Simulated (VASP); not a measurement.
# Ru (P6_3/mmc) in VASP: a series of runs, part 2 of 2

VASP 6.6.1.

## Step 3: Electric field gradients, PBEsol

Contents of INCAR:

```
SYSTEM = Ru
PREC     = Accurate       ! precision mode
ENCUT    = 400            ! plane-wave cutoff, eV
EDIFF    = 1E-8           ! SCF threshold, eV
ISMEAR   = -1             ! smearing method
SIGMA    = 0.05           ! smearing width, eV
LREAL    = .False.        ! projectors in reciprocal space
LASPH    = .True.         ! aspherical terms in the spheres
NELM     = 120            ! most SCF steps
ALGO     = Normal         ! electronic algorithm
ISIF     = 2              ! what is computed and relaxed
LWAVE    = .False.        ! write WAVECAR
LCHARG   = .False.        ! write CHGCAR
GGA      = PS             ! functional
LEFG     = .True.       
NBANDS   = 21             ! bands
GGA_COMPAT= .False.
```

Contents of KPOINTS:

```
Automatic mesh
0
Gamma
  12 12 7
  0 0 0
```

Contents of POSCAR:

```
Ru
1.0
    2.7058000000      0.0000000000      0.0000000000
   -1.3529000000      2.3432915376      0.0000000000
    0.0000000000      0.0000000000      4.2819000000
Ru
2
Direct
    0.3333333333      0.6666666667      0.2500000000
    0.6666666667      0.3333333333      0.7500000000
```

Potentials or basis: VASP PAW PBE potentials, release 64 (Ru_pv).

Launch:

```bash
cat potpaw_PBE.64/Ru_pv/POTCAR > POTCAR
mpirun -np 1 vasp_std > vasp.out
```

OUTCAR:

```text
SYSTEM = Ru
   PREC = Accurate
   ENCUT = 400
   EDIFF = 1E-8
   ISMEAR = -1
   LREAL = .False.
   LASPH = .True.
   NELM = 120
   ISIF = 2
   GGA = PS

 ion  position               nearest neighbor table
   1  0.333  0.667  0.250-   2 2.65   2 2.65   2 2.65   2 2.65   2 2.65   2 2.65
   2  0.667  0.333  0.750-   1 2.65   1 2.65   1 2.65   1 2.65   1 2.65   1 2.65

  LATTYP: Found a hexagonal cell.
 ALAT       =     2.7058000000
 C/A-ratio  =     1.5824894671

  Lattice vectors:

 A1 = (   2.7058000000,   0.0000000000,   0.0000000000)
 A2 = (  -1.3529000000,   2.3432915376,   0.0000000000)
 A3 = (   0.0000000000,   0.0000000000,   4.2819000000)

Analysis of symmetry for initial positions (statically):
=====================================================================
 Subroutine PRICEL returns:
 Original cell was already a primitive cell.

 Routine SETGRP: Setting up the symmetry group for a
 hexagonal supercell.

 Subroutine GETGRP returns: Found 24 space group operations
 (whereof 12 operations were pure point group operations)
 out of a pool of 24 trial point group operations.

The static configuration has the point symmetry D_3d.
 The point group associated with its full space group is D_6h.

Analysis of symmetry for dynamics (positions and initial velocities):
=====================================================================
 Subroutine PRICEL returns:
 Original cell was already a primitive cell.

 Routine SETGRP: Setting up the symmetry group for a
 hexagonal supercell.

 Subroutine GETGRP returns: Found 24 space group operations
 (whereof 12 operations were pure point group operations)
 out of a pool of 24 trial point group operations.

The dynamic configuration has the point symmetry D_3d.
 The point group associated with its full space group is D_6h.

 Subroutine INISYM returns: Found 24 space group operations
 (whereof 12 operations are pure point group operations),
 and found     1 'primitive' translations

----------------------------------------------------------------------------------------

                                     Primitive cell

  volume of cell :      27.1493

  direct lattice vectors                    reciprocal lattice vectors
     2.705800000  0.000000000  0.000000000     0.369576465  0.213375072  0.000000000
    -1.352900000  2.343291538  0.000000000     0.000000000  0.426750144  0.000000000
     0.000000000  0.000000000  4.281900000     0.000000000  0.000000000  0.233541185

  length of vectors
     2.705800000  2.705800000  4.281900000     0.426750144  0.426750144  0.233541185

  position of ions in fractional coordinates (direct lattice)
     0.333333333  0.666666667  0.250000000
     0.666666667  0.333333333  0.750000000

  ion indices of the primitive-cell ions
   primitive index   ion index
                 1           1
                 2           2

----------------------------------------------------------------------------------------

 KPOINTS: Automatic mesh
[... 73 lines left out ...]
   NFREE  =      0    steps in history (QN), initial steepest desc. (CG)
   ISIF   =      2    stress and relaxation
   ISYM   =      2    0-nonsym 1-usesym 2-fastsym
   POTIM  = 0.5000    time-step for ionic-motion
   TEBEG  =    0.0;   TEEND  =   0.0 temperature during run
   PSTRESS=    0.0 pullay stress
   NELECT =      28.0000    total number of electrons
   NUPDOWN=      -1.0000    fix difference up-down
   EMIN   =  10.00;   EMAX   =-10.00  energy-range for DOS
   EFERMI =   0.00;   METHOD = LEGACY
   ISMEAR =    -1;   SIGMA  =   0.05  broadening in eV -4-tet -1-fermi 0-gaus
   EFERMI_NEDOS =   21; number of points for ismear=-14 and -15
   IALGO  =     38    algorithm
   IMIX   =      4    mixing-type and parameters
     AMIX     =   0.40;   BMIX     =  1.00
     AMIX_MAG =   1.60;   BMIX_MAG =  1.00
  volume/ion in A,a.u.               =      13.57        91.61
  Fermi-wavevector in a.u.,A,eV,Ry     =   1.654022  3.125649 37.222674  2.735789
  Thomas-Fermi vector in A             =   2.742361
   LORBIT       =      0    0 simple, 1 ext, 2 COOP (PROOUT), +10 PAW based schemes
   GGA     = PS    functional components
   LHFCALC =     F    Hartree Fock is set to
   AEXX    =    0.0000 exact exchange contribution
   IVDW    =     0    specifies the selected vdW correction
   LEPSILON=     F    determine dielectric tensor
   LRPA    =     F    only Hartree local field effects (RPA)
 non-spin polarized calculation
  energy-cutoff  :      400.00
  volume of cell :       27.15
 maximum number of plane-waves:       512
 NGX is ok and might be reduce to    18

 number of electron      28.0000007 magnetization

 Free energy of the ion-electron system (eV)
  ---------------------------------------------------
  ext. energy  EPLUGINS =         0.00000000
  ---------------------------------------------------
  free energy    TOTEN  =       -20.34639362 eV

  energy without entropy =      -20.33390188  energy(sigma->0) =      -20.34014775

 E-fermi :  12.7308     XC(G=0): -14.2826

 val. band max:       12.6614840479   @ k =   0.3333   0.2500   0.2857
 cond. band min:      12.7357578789   @ k =   0.3333   0.1667   0.2857
 fundamental gap:      0.0742738309
 Fermi energy:        12.7308227066

 k-point     1 :       0.0000    0.0000    0.0000
  band No.  band energies     occupation
      1     -30.8966      2.00000
      2     -29.9667      2.00000
      3     -29.9667      2.00000
      4     -29.7961      2.00000
      5     -29.7961      2.00000
      6     -29.7466      2.00000
[... 565 lines left out ...]
     20      22.9842      0.00000
     21      24.1976      0.00000

 [... further k-points ...]

------------------------ aborting loop because EDIFF is reached ----------------------------------------

  FORCE on cell =-STRESS in cart. coord.  units (eV):
  Direction    XX          YY          ZZ          XY          YZ          ZX
  --------------------------------------------------------------------------------------
  -------------------------------------------------------------------------------------
  Total       -1.2233630     -1.2233630     -1.2562295     -0.0000000      0.0000000      0.0000000
  in kB      -72.1950435    -72.1950435    -74.1346168     -0.0000000      0.0000000      0.0000000
  external PRESSURE =     -72.8415679 kB  Pullay stress =       0.0000000 kB

 VOLUME and BASIS-vectors are now :
 -----------------------------------------------------------------------------
  energy-cutoff  :      400.00
  volume of cell :       27.15
      direct lattice vectors                 reciprocal lattice vectors
     2.705800000  0.000000000  0.000000000     0.369576465  0.213375072  0.000000000
    -1.352900000  2.343291538  0.000000000     0.000000000  0.426750144  0.000000000
     0.000000000  0.000000000  4.281900000     0.000000000  0.000000000  0.233541185

 POSITION                                       TOTAL-FORCE (eV/Angst)
 -----------------------------------------------------------------------------------
     -0.00000      1.56219      1.07048        -0.000000      0.000000      0.000000
      1.35290      0.78110      3.21143         0.000000     -0.000000      0.000000
 -----------------------------------------------------------------------------------
    total drift:                               -0.000000      0.000000     -0.000000

  FREE ENERGIE OF THE ION-ELECTRON SYSTEM (eV)
  ---------------------------------------------------
  free  energy   TOTEN  =       -20.3463936206 eV

  energy  without entropy=      -20.3339018771  energy(sigma->0) =      -20.34014775

 Electric field gradients (V/A^2)
---------------------------------------------------------------------
 ion       V_xx      V_yy      V_zz      V_xy      V_xz      V_yz
---------------------------------------------------------------------
   1       8.833     8.832   -17.665    -0.001     0.000    -0.000
   2       8.833     8.832   -17.665    -0.001    -0.000     0.000
---------------------------------------------------------------------

 Electric field gradients after diagonalization (V/A^2)
 (convention: |V_zz| > |V_xx| > |V_yy|)
----------------------------------------------------------------------
 ion       V_xx      V_yy      V_zz     asymmetry (V_yy - V_xx)/ V_zz
----------------------------------------------------------------------
   1       8.834     8.831   -17.665       0.000
   2       8.834     8.831   -17.665       0.000
----------------------------------------------------------------------

           NMR quadrupolar parameters

 Cq : quadrupolar parameter    Cq=e*Q*V_zz/h
 eta: asymmetry parameters     (V_yy - V_xx)/ V_zz
 Q  : nuclear electric quadrupole moment in mb (millibarn)
----------------------------------------------------------------------
 ion       Cq(MHz)       eta       Q (mb)
----------------------------------------------------------------------
   1      -0.043       0.000       1.000
   2      -0.043       0.000       1.000
----------------------------------------------------------------------
```

Wall time 23 s (1 thread of Intel Xeon 8481C, shared host); peak memory 0.14 GiB.

What came out:

```
Free energy                             : -20.3464 eV
Pressure                                : -7.3 GPa
Band gap on the k mesh                  : zero (bands 14 and 15 overlap by 2.98 eV)
Largest electric field gradient by atom : Ru -17.7 V/Å²
```

Levels at points of the mesh, in eV from the Fermi level:
```csv
k point,band 10,band 11,band 12,band 13,band 14,band 15,band 16,band 17,band 18,band 19
"(0.00, 0.00, 0.00)",-2.64,-2.46,-1.95,-1.95,-1.42,-1.42,1.17,1.17,1.21,10.14
"(0.50, 0.00, 0.00)",-3.05,-2.11,-1.86,-1.56,1.41,1.82,1.90,4.03,6.06,10.24
```

Electric field gradients, principal values (V/Å²):
```
atom  least  middle  greatest (by size)
1 Ru  8.831   8.834             -17.665
2 Ru  8.831   8.834             -17.665
```

Caveat: the cell stands under tension; without QUAD_EFG the Cq values of the log hold for a quadrupole moment of 1 mb, not for the nuclei; the PAW data sets were made with another functional, which shifts forces and pressure a little.

## Step 4: Electric field gradients, PBEsol

Contents of INCAR:

```
PREC     = Accurate       # precision mode
ENCUT    = 400            # plane-wave cutoff, eV
EDIFF    = 1E-8           # SCF threshold, eV
ISMEAR   = -1             # smearing method
SIGMA    = 0.05           # smearing width, eV
LREAL    = False          # projectors in reciprocal space
LASPH    = True           # aspherical terms in the spheres
NELM     = 120            # most SCF steps
ALGO     = Normal         # electronic algorithm
ISIF     = 2              # what is computed and relaxed
LWAVE    = False          # write WAVECAR
LCHARG   = False          # write CHGCAR
GGA      = PS             # functional
LEFG     = True         
NBANDS   = 21             # bands
GGA_COMPAT= False
```

Contents of KPOINTS:

```
Automatic mesh
0
Gamma
  14 14 8
```

POSCAR is that of step 3.

Potentials or basis: VASP PAW PBE potentials, release 64 (Ru_pv).

Launch:

```bash
cat potpaw_PBE.64/Ru_pv/POTCAR > POTCAR
mpirun -np 1 vasp_std > vasp.out
```

OUTCAR:

```text
PREC = Accurate
   ENCUT = 400
   EDIFF = 1E-8
   ISMEAR = -1
   LREAL = False
   LASPH = True
   NELM = 120
   ISIF = 2
   GGA = PS

 ion  position               nearest neighbor table
   1  0.333  0.667  0.250-   2 2.65   2 2.65   2 2.65   2 2.65   2 2.65   2 2.65
   2  0.667  0.333  0.750-   1 2.65   1 2.65   1 2.65   1 2.65   1 2.65   1 2.65

  LATTYP: Found a hexagonal cell.
 ALAT       =     2.7058000000
 C/A-ratio  =     1.5824894671

  Lattice vectors:

 A1 = (   2.7058000000,   0.0000000000,   0.0000000000)
 A2 = (  -1.3529000000,   2.3432915376,   0.0000000000)
 A3 = (   0.0000000000,   0.0000000000,   4.2819000000)

Analysis of symmetry for initial positions (statically):
=====================================================================
 Subroutine PRICEL returns:
 Original cell was already a primitive cell.

 Routine SETGRP: Setting up the symmetry group for a
 hexagonal supercell.

 Subroutine GETGRP returns: Found 24 space group operations
 (whereof 12 operations were pure point group operations)
 out of a pool of 24 trial point group operations.

The static configuration has the point symmetry D_3d.
 The point group associated with its full space group is D_6h.

Analysis of symmetry for dynamics (positions and initial velocities):
=====================================================================
 Subroutine PRICEL returns:
 Original cell was already a primitive cell.

 Routine SETGRP: Setting up the symmetry group for a
 hexagonal supercell.

 Subroutine GETGRP returns: Found 24 space group operations
 (whereof 12 operations were pure point group operations)
[... 157 lines left out ...]

 k-point     1 :       0.0000    0.0000    0.0000
  band No.  band energies     occupation
      1     -30.9030      2.00000
      2     -29.9592      2.00000
      3     -29.9592      2.00000
      4     -29.7885      2.00000
      5     -29.7885      2.00000
      6     -29.7529      2.00000
[... 565 lines left out ...]
     20      22.9898      0.00000
     21      22.9902      0.00000

 [... further k-points ...]

------------------------ aborting loop because EDIFF is reached ----------------------------------------

  FORCE on cell =-STRESS in cart. coord.  units (eV):
  Direction    XX          YY          ZZ          XY          YZ          ZX
  --------------------------------------------------------------------------------------
  -------------------------------------------------------------------------------------
  Total       -1.0950900     -1.0950900     -1.4212943     -0.0000000      0.0000000      0.0000000
  in kB      -64.6251923    -64.6251923    -83.8756796     -0.0000000      0.0000000      0.0000000
  external PRESSURE =     -71.0420214 kB  Pullay stress =       0.0000000 kB

 VOLUME and BASIS-vectors are now :
 -----------------------------------------------------------------------------
  energy-cutoff  :      400.00
  volume of cell :       27.15
      direct lattice vectors                 reciprocal lattice vectors
     2.705800000  0.000000000  0.000000000     0.369576465  0.213375072  0.000000000
    -1.352900000  2.343291538  0.000000000     0.000000000  0.426750144  0.000000000
     0.000000000  0.000000000  4.281900000     0.000000000  0.000000000  0.233541185

 POSITION                                       TOTAL-FORCE (eV/Angst)
 -----------------------------------------------------------------------------------
     -0.00000      1.56219      1.07048        -0.000000      0.000000      0.000000
      1.35290      0.78110      3.21143         0.000000      0.000000      0.000000
 -----------------------------------------------------------------------------------
    total drift:                               -0.000000      0.000000     -0.000000

  FREE ENERGIE OF THE ION-ELECTRON SYSTEM (eV)
  ---------------------------------------------------
  free  energy   TOTEN  =       -20.3341031228 eV

  energy  without entropy=      -20.3175322776  energy(sigma->0) =      -20.32581770

 Electric field gradients (V/A^2)
---------------------------------------------------------------------
 ion       V_xx      V_yy      V_zz      V_xy      V_xz      V_yz
---------------------------------------------------------------------
   1       6.883     6.882   -13.764    -0.001     0.000    -0.000
   2       6.883     6.882   -13.764    -0.001    -0.000     0.000
---------------------------------------------------------------------

 Electric field gradients after diagonalization (V/A^2)
 (convention: |V_zz| > |V_xx| > |V_yy|)
----------------------------------------------------------------------
 ion       V_xx      V_yy      V_zz     asymmetry (V_yy - V_xx)/ V_zz
----------------------------------------------------------------------
   1       6.883     6.881   -13.764       0.000
   2       6.883     6.881   -13.764       0.000
----------------------------------------------------------------------

           NMR quadrupolar parameters

 Cq : quadrupolar parameter    Cq=e*Q*V_zz/h
 eta: asymmetry parameters     (V_yy - V_xx)/ V_zz
 Q  : nuclear electric quadrupole moment in mb (millibarn)
----------------------------------------------------------------------
 ion       Cq(MHz)       eta       Q (mb)
----------------------------------------------------------------------
   1      -0.033       0.000       1.000
   2      -0.033       0.000       1.000
----------------------------------------------------------------------
```

OSZICAR:

```text
N       E                     dE             d eps       ncg     rms          rms(c)
DAV:   1     0.244793894724E+03    0.24479E+03   -0.15253E+04  5096   0.123E+03
DAV:   2    -0.170874088080E+02   -0.26188E+03   -0.25370E+03  5210   0.398E+02
DAV:   3    -0.219133109564E+02   -0.48259E+01   -0.48024E+01  5960   0.610E+01
DAV:   4    -0.219497008355E+02   -0.36390E-01   -0.36334E-01  6308   0.514E+00
DAV:   5    -0.219501760912E+02   -0.47526E-03   -0.47249E-03  5746   0.506E-01    0.193E+01
DAV:   6    -0.204292093631E+02    0.15210E+01   -0.34215E+00  5915   0.179E+01    0.481E+00
DAV:   7    -0.203450159758E+02    0.84193E-01   -0.60933E-01  5745   0.540E+00    0.882E-01
DAV:   8    -0.203359851153E+02    0.90309E-02   -0.16497E-02  5540   0.115E+00    0.469E-01
DAV:   9    -0.203340907077E+02    0.18944E-02   -0.17243E-03  5700   0.451E-01    0.327E-02
DAV:  10    -0.203341037071E+02   -0.12999E-04   -0.68055E-05  5785   0.815E-02    0.190E-02
DAV:  11    -0.203341030940E+02    0.61310E-06   -0.50681E-06  5645   0.213E-02    0.127E-03
DAV:  12    -0.203341031221E+02   -0.28085E-07   -0.24303E-07  5795   0.434E-03    0.118E-03
DAV:  13    -0.203341031228E+02   -0.70531E-09   -0.71399E-09  3685   0.886E-04
   1 F= -.20334103E+02 E0= -.20325818E+02  d E =-.165708E-01
```

Run time: 40 s. Hardware: 1 thread of Intel Xeon 8481C, shared host; peak memory 0.15 GiB.

What came out:

```
Free energy                             : -20.3341 eV
Pressure                                : -7.1 GPa
Band gap on the k mesh                  : zero (bands 14 and 15 overlap by 3.15 eV)
Largest electric field gradient by atom : Ru -13.8 V/Å²
```

Stress tensor (GPa, compression positive):
```
-6.46  0.00  0.00
 0.00 -6.46  0.00
 0.00  0.00 -8.39
```

Electric field gradients, principal values (V/Å²):
| atom | least | middle | greatest (by size) |
| --- | --- | --- | --- |
| 1 Ru | 6.881 | 6.883 | -13.764 |
| 2 Ru | 6.881 | 6.883 | -13.764 |

Caveat: the cell stands under tension; without QUAD_EFG the Cq values of the log hold for a quadrupole moment of 1 mb, not for the nuclei; the PAW data sets were made with another functional, which shifts forces and pressure a little.

The gap in the log of VASP goes by the Fermi energy; the results here count the filled bands.